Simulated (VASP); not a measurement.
# PtS2 (P-3m1) in VASP: settings compared, part 2 of 3

VASP 6.6.1. Earlier steps stand in the parts before.

## (4) Single point, revPBE+D4 (17.23 Å³/atom)

This run uses another cell than the first one, of 17.23 Å³/atom.

Contents of INCAR:

```
  PREC = Accurate
  ENCUT = 500
  EDIFF = 1E-6
  ISMEAR = 0
  SIGMA = 0.05
  LREAL = F
  LASPH = T
  NELM = 120
  ALGO = Normal
  ISIF = 2
  LWAVE = F
  LCHARG = T
  GGA = RE
  IVDW = 13
  LELF = T
  LVHAR = T
  NBANDS = 18
  GGA_COMPAT = F
```

Contents of KPOINTS:

```
Automatic mesh
0
Gamma
  8 8 6
```

Contents of POSCAR:

```
PtS2
1.0
    3.5839365110      0.0000000001      0.0000000000
   -1.7919682556      3.1037800640      0.0000000000
    0.0000000000      0.0000000000      4.6464654680
Pt S
1 2
Direct
    0.0000000000      0.0000000000      0.0000000000
    0.3333333333      0.6666666667      0.2603776451
    0.6666666667      0.3333333333      0.7396223549
```

Potentials or basis: VASP PAW PBE potentials, release 64 (Pt, S).

Run with:

```sh
$ cat potpaw_PBE.64/Pt/POTCAR potpaw_PBE.64/S/POTCAR > POTCAR
$ mpirun -np 1 vasp_std > vasp.out
```

OUTCAR:

```text
PREC = Accurate
   ENCUT = 500
   EDIFF = 1E-6
   ISMEAR = 0
   LREAL = F
   LASPH = T
   NELM = 120
   ISIF = 2
   GGA = RE
   IVDW = 13

 ion  position               nearest neighbor table
   1  0.000  0.000  0.000-   2 2.40   3 2.40   2 2.40   3 2.40   3 2.40   2 2.40
   2  0.333  0.667  0.260-   1 2.40   1 2.40   1 2.40
   3  0.667  0.333  0.740-   1 2.40   1 2.40   1 2.40

  LATTYP: Found a hexagonal cell.
 ALAT       =     3.5839365110
 C/A-ratio  =     1.2964698046

  Lattice vectors:

 A1 = (   3.5839365110,   0.0000000001,   0.0000000000)
 A2 = (  -1.7919682556,   3.1037800640,   0.0000000000)
 A3 = (   0.0000000000,   0.0000000000,   4.6464654680)

Analysis of symmetry for initial positions (statically):
=====================================================================
 Subroutine PRICEL returns:
 Original cell was already a primitive cell.

 Routine SETGRP: Setting up the symmetry group for a
 hexagonal supercell.
[... 166 lines left out ...]
  free energy    TOTEN  =       -14.10786445 eV

  energy without entropy =      -14.10776528  energy(sigma->0) =      -14.10781486

 E-fermi :   8.1671     XC(G=0): -10.9786

 val. band max:        8.1272101118   @ k =   0.0000   0.0000   0.0000
 cond. band min:       8.2404802392   @ k =   0.1250   0.1250   0.5000
 fundamental gap:      0.1132701274
 Fermi energy:         8.1670687485

 k-point     1 :       0.0000    0.0000    0.0000
  band No.  band energies     occupation
      1      -7.8903      2.00000
      2      -4.4511      2.00000
      3       0.4353      2.00000
      4       1.0129      2.00000
      5       1.0129      2.00000
      6       3.8414      2.00000
[... 481 lines left out ...]
      5       1.8576      2.00000
      6       2.7610      2.00000
[... 10 lines left out ...]
     17      16.4351      0.00000
     18      17.4942      0.00000

 [... further k-points ...]

------------------------ aborting loop because EDIFF is reached ----------------------------------------

  DFT-D4 for vdW energy calculation

  Edisp (eV):   -2.59545

  FORCE on cell =-STRESS in cart. coord.  units (eV):
  Direction    XX          YY          ZZ          XY          YZ          ZX
  --------------------------------------------------------------------------------------
  -------------------------------------------------------------------------------------
  Total      -0.85973    -0.85973    -0.78656     0.00000    -0.00000     0.00000
  in kB     -26.65021   -26.65021   -24.38211     0.00000    -0.00000     0.00000
  external pressure =      -25.89 kB  Pullay stress =        0.00 kB

 VOLUME and BASIS-vectors are now :
 -----------------------------------------------------------------------------
  energy-cutoff  :      500.00
  volume of cell :       51.69
      direct lattice vectors                 reciprocal lattice vectors
     3.583936511  0.000000000  0.000000000     0.279022800  0.161093889  0.000000000
    -1.791968256  3.103780064  0.000000000    -0.000000000  0.322187777  0.000000000
     0.000000000  0.000000000  4.646465468     0.000000000  0.000000000  0.215217353

 POSITION                                       TOTAL-FORCE (eV/Angst)
 -----------------------------------------------------------------------------------
      0.00000      0.00000      0.00000        -0.000000      0.000000      0.000000
     -0.00000      2.06919      1.20984         0.000000     -0.000000     -0.047153
      1.79197      1.03459      3.43663         0.000000      0.000000      0.047153
 -----------------------------------------------------------------------------------
    total drift:                               -0.000000      0.000000      0.000000

  FREE ENERGIE OF THE ION-ELECTRON SYSTEM (eV)
  ---------------------------------------------------
  free  energy   TOTEN  =       -16.7033156996 eV

  energy  without entropy=      -16.7032165350  energy(sigma->0) =      -16.70326612
```

OSZICAR:

```text
N       E                     dE             d eps       ncg     rms          rms(c)
DAV:   1     0.108348080451E+03    0.10835E+03   -0.10221E+04  1840   0.106E+03
DAV:   2    -0.102469688870E+02   -0.11860E+03   -0.11452E+03  2230   0.217E+02
DAV:   3    -0.152888401976E+02   -0.50419E+01   -0.50046E+01  2216   0.452E+01
DAV:   4    -0.153375109446E+02   -0.48671E-01   -0.48645E-01  2390   0.498E+00
DAV:   5    -0.153381641208E+02   -0.65318E-03   -0.65313E-03  2330   0.561E-01    0.181E+01
DAV:   6    -0.143702232575E+02    0.96794E+00   -0.61012E+00  1860   0.236E+01    0.127E+01
DAV:   7    -0.141215203712E+02    0.24870E+00   -0.12049E+00  1870   0.109E+01    0.613E+00
DAV:   8    -0.141095637282E+02    0.11957E-01   -0.62322E-02  2052   0.179E+00    0.123E+00
DAV:   9    -0.141074899045E+02    0.20738E-02   -0.77417E-03  2246   0.874E-01    0.201E-01
DAV:  10    -0.141077746818E+02   -0.28478E-03   -0.12637E-03  2188   0.230E-01    0.844E-02
DAV:  11    -0.141078514980E+02   -0.76816E-04   -0.75715E-05  2170   0.664E-02    0.406E-02
DAV:  12    -0.141078615752E+02   -0.10077E-04   -0.15217E-05  2146   0.303E-02    0.846E-03
DAV:  13    -0.141078641788E+02   -0.26036E-05   -0.25366E-06  2176   0.110E-02    0.391E-03
DAV:  14    -0.141078644463E+02   -0.26754E-06   -0.47021E-07  1636   0.471E-03
   1 F= -.16703316E+02 E0= -.16703266E+02  d E =-.991646E-04
```

Run time: 34 s. Hardware: 1 thread of Intel Xeon 8481C, shared host; peak memory 0.2 GiB.

Results:

* Free energy: -16.7033 eV
* Pressure: -2.6 GPa
* Largest force: 0.047 eV/Å
* Band gap on the k mesh: 0.11 eV (least direct gap 0.94 eV)
* Dispersion energy per atom: -0.865 eV

Forces in eV/Å, atoms in the order of the input:
```
Pt   0.000  0.000  0.000
S    0.000  0.000 -0.047
S    0.000  0.000  0.047
```

Caveat: the PAW data sets were made with another functional, which shifts forces and pressure a little; spin-orbit coupling is left out, which moves the levels of the heavy elements. A k mesh can miss the band edges.

## (5) Single point, RPBE+D4

This run uses another cell than the first one, of 18.26 Å³/atom.

Contents of INCAR:

```
SYSTEM = PtS2
  PREC = Accurate
  ENCUT = 500
  EDIFF = 1E-6
  ISMEAR = 0
  SIGMA = 0.05
  LREAL = .False.
  LASPH = .True.
  NELM = 120
  ALGO = Normal
  ISIF = 2
  LWAVE = .False.
  LCHARG = .False.
  GGA = RP
  IVDW = 13
  NBANDS = 18
  GGA_COMPAT = .False.
```

Contents of KPOINTS:

```
Automatic mesh
0
Gamma
  8 8 6
  0 0 0
```

Contents of POSCAR:

```
PtS2
1.0
    3.5848178882      0.0000000001      0.0000000000
   -1.7924089442      3.1045433591      0.0000000000
    0.0000000000      0.0000000000      4.9224822006
Pt S
1 2
Direct
    0.0000000000      0.0000000000      0.0000000000
    0.3333333333      0.6666666667      0.2477803600
    0.6666666667      0.3333333333      0.7522196400
```

Run with:

```sh
$ cat potpaw_PBE.64/Pt/POTCAR potpaw_PBE.64/S/POTCAR > POTCAR
$ mpirun -np 1 vasp_std > vasp.out
```

Wall time 35 s (1 thread of Intel Xeon 8481C, shared host); peak memory 0.2 GiB.

It converged, with:

```
Free energy                : -16.7240 eV
Pressure                   : -4.3 GPa
Largest force              : 0.047 eV/Å
Band gap on the k mesh     : 0.51 eV (least direct gap 0.94 eV)
Dispersion energy per atom : -0.901 eV
```

Forces in eV/Å, atoms in the order of the input:
```
Pt   0.000  0.000  0.000
S    0.000  0.000 -0.047
S    0.000  0.000  0.047
```

Stress tensor (GPa, compression positive):
```
-4.33  0.00  0.00
 0.00 -4.33  0.00
 0.00  0.00 -4.16
```

Levels at points of the mesh, in eV from the valence-band top:
```csv
k point,band 9,band 10,band 11,band 12,band 13,band 14
"(0.00, 0.00, 0.00)",-1.29,-1.29,0.00,1.68,1.68,4.38
"(0.50, 0.00, 0.00)",-3.24,-3.15,-2.63,1.19,2.37,5.34
"(0.00, 0.00, 0.50)",-1.63,-1.63,-1.31,2.39,2.39,5.50
"(0.50, 0.00, 0.50)",-2.90,-2.90,-1.46,1.31,1.91,5.06
```

Caveat: the cell stands under tension; the PAW data sets were made with another functional, which shifts forces and pressure a little; spin-orbit coupling is left out, which moves the levels of the heavy elements. As with any semilocal functional, this RPBE gap is likely too small.

(Part 2 of 3 ends here.)

The gap in the log of VASP goes by the Fermi energy; the results here count the filled bands.